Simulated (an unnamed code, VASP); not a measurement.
# SiGe2: VASP beside the unnamed code

```
Si Ge
1.0
     4.83793    0.00000    0.00000
    -2.41896    4.18977    0.00000
     0.00000    0.00000    2.66508
Si Ge
1 2
Direct
  0.00000 0.00000 0.50000
  0.33333 0.66667 0.50000
  0.66667 0.33333 0.50000
```

Alike in both runs: task relaxation of cell and atoms; functional PBE; k mesh 12 × 12 × 18; occupations gaussian, width 0.1 eV; no spin polarisation.

|  | VASP | unnamed code |
| --- | --- | --- |
| version | VASP 6.6.1 | unnamed code |
| potentials or method | VASP PAW PBE potentials, release 64 (Si, Ge_d) | scalar-relativistic, plane waves, PAW |
| plane-wave cutoff (eV) | 600 | 420 |
| valence electrons in the cell | 32 | 32 |

```csv
,VASP,unnamed code,unnamed code less VASP
"gap on the k mesh at the Fermi level, each at its own relaxed structure (eV)",none,none,-
relaxed volume (Å³/atom),17.92,17.92,-0.003
relaxed length of the cell vector where the two differ most in proportion (Å),2.610,2.609,-0.0004
```

A gap of «none» marks a metal or a gap that the smearing closes.

Noted on VASP's run: the highest band is partly filled, so the run has too few bands.

Run times:

- unnamed code: 69 s of wall time on 1 thread of an Arm Neoverse V1, started by `dft run input.yaml --threads 1 --pin off --max-ram 2560MiB --backend cpu --events-out ev --progress --plain --runs-dir out`.

Each run was timed once on a host shared with other jobs, which can slow it. The unnamed code's time covers its whole relaxation, of 5 steps. The unnamed code was a development build. These times show the scale of the cost.
